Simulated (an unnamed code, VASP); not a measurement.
**Two plane-wave programs on SnTe2**

File INCAR:

```
ALGO = Normal
EDIFF = 1E-7
EDIFFG = -0.04
ENCUT = 600
GGA = PE
IBRION = 2
ISIF = 3
ISMEAR = 0
LASPH = T
LCHARG = F
LREAL = F
LWAVE = F
NELM = 100
NSW = 90
PREC = Accurate
SIGMA = 0.1
```

The input KPOINTS:

```
k-points
0
Gamma
  4 4 4
```

The input POSCAR:

```
SnTe2
1.0
    6.8021256500      0.0000000000      0.0000000000
    0.0000000000      6.8021256500      0.0000000000
    0.0000000000      0.0000000000      3.8769315600
Sn Te
2 4
Direct
    0.0000000000      0.0000000000      0.0000000000
    0.5000000000      0.5000000000      0.5000000000
    0.3000000100      0.3000000100      0.0000000000
    0.1999999900      0.8000000100      0.5000000000
    0.6999999900      0.6999999900      0.0000000000
    0.8000000100      0.1999999900      0.5000000000
```

Input for the unnamed code:

```yaml
crystal:
  lattice:
    - [6.80212565, 0.0, 0.0]
    - [0.0, 6.80212565, 0.0]
    - [0.0, 0.0, 3.87693156]
  atoms:
    - { symbol: Sn, position: [0.0, 0.0, 0.0] }
    - { symbol: Sn, position: [0.5, 0.5, 0.5] }
    - { symbol: Te, position: [0.30000001, 0.30000001, 0.0] }
    - { symbol: Te, position: [0.19999999, 0.80000001, 0.5] }
    - { symbol: Te, position: [0.69999999, 0.69999999, 0.0] }
    - { symbol: Te, position: [0.80000001, 0.19999999, 0.5] }
basis:
  ecutwfc: 420
kpoints:
  mp_grid: { grid: [4, 4, 4] }
hamiltonian:
  xc: pbe
scf:
  occupations: { method: gaussian, width: 0.1 }
  lower_state_search: "off"
output:
  forces: true
  stress: true
  eigenvalues: true
relax:
  adjacent_minimum: "off"
  f_tol: 0.04
  max_steps: 70
  cell: { stress_tol: 0.4 }
```

Change from the starting cell: species swapped into the WO2 type (P4_2/mnm, No. 136).

Alike in both runs: task relaxation of cell and atoms; functional PBE; k mesh 4 × 4 × 4; occupations gaussian, width 0.1 eV; no spin polarisation.

|  | VASP | unnamed code |
| --- | --- | --- |
| version | VASP 6.6.1 | unnamed code |
| potentials or method | VASP PAW PBE potentials, release 64 (Sn_d, Te), cutoff 600 eV | scalar-relativistic, plane waves, PAW |
| valence electrons in the cell | 52 | 92 |

```tsv
	VASP	unnamed code	unnamed code less VASP
gap on the k mesh at the Fermi level, each at its own relaxed structure (eV)	none	none	-
relaxed volume (Å³/atom)	36.92	36.76	-0.158
relaxed cell length with the largest relative difference (Å)	4.447	4.409	-0.0380
```

A gap of «none» marks a metal or a gap that the smearing closes. VASP's potentials hold 52 valence electrons a cell and the unnamed code's 92, so a difference there can come from the potentials and not from the codes.

The k mesh is coarse, so the values compare programs but aren't converged. Neither program's run includes spin-orbit coupling. Noted on VASP's run: the volume moved by over 15 %.

How long it took:

|  | unnamed code | VASP |
| --- | --- | --- |
| wall time | 66 s | not given |
| run on | 1 thread | 1 core |
| processor | Arm Neoverse V2 | AMD EPYC 9R45 (Zen 5) |
| launch command | `dft run input.yaml --threads 1 --pin off --max-ram 2048MiB --backend cpu --events-out ev --progress --plain --runs-dir out` | `mpirun -np 1 vasp_std > vasp.out` |

Each run was timed once on a shared host, so it is rough. The unnamed code's time covers its whole relaxation, of 6 steps. The unnamed code was a development build.
